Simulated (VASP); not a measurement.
Wanted: the native input for a VASP 6.6.1 run.

* Task: single point
* Functional: PBE
* Potentials or basis: VASP PAW PBE potentials, release 64 (O, S, Ba_sv)
* Cutoff: 600 eV
* k mesh: 4 × 4 × 4
* Occupations: gaussian, width 0.01 eV
* Spin: no spin polarisation
* Dipole correction: no
* Further INCAR settings: ALGO = Normal; EDIFF = 1e-06; NBANDS = 24

The structure of Ba2SO lies in POSCAR:

```
Ba2SO
1.0
    2.1028714377      1.2140933906      6.9497273848
   -2.1028714377      1.2140933906      6.9497273848
    0.0000000000     -2.4281867812      6.9497273848
O S Ba
1 1 2
Direct
    1.0000000000      0.0000000000      0.0000000000
    0.5000000000      0.5000000000      0.5000000000
    0.2611685106      0.2611685106      0.2611685106
    0.7388314894      0.7388314894      0.7388314894
```

One way to write it, as run:

INCAR

```
ALGO = Normal
EDIFF = 1E-6
ENCUT = 600
GGA = PE
GGA_COMPAT = F
ISIF = 2
ISMEAR = 0
LASPH = T
LCHARG = T
LELF = T
LREAL = F
LVHAR = T
LWAVE = F
NBANDS = 24
NELM = 120
PREC = Accurate
SIGMA = 0.01
```

KPOINTS

```
k-points
0
Gamma
  4 4 4
```

Potentials or basis: VASP PAW PBE potentials, release 64 (O, S, Ba_sv).

Command:

```console
$ cat potpaw_PBE.64/O/POTCAR potpaw_PBE.64/S/POTCAR potpaw_PBE.64/Ba_sv/POTCAR > POTCAR
$ mpirun -np 1 vasp_std > vasp.out
```

It gave:

* Pressure: 1.5 GPa
* Largest force: 0.155 eV/Å
* Band gap on the k mesh: 1.96 eV (least direct gap 2.08 eV)

Caveat: the k points lie up to 0.44 Å⁻¹ apart; spin-orbit coupling is left out, which moves the levels of the heavy elements.

Wall time 2.4 min on 1 thread of Intel Xeon 8481C, on a shared host, peak memory 0.46 GiB.
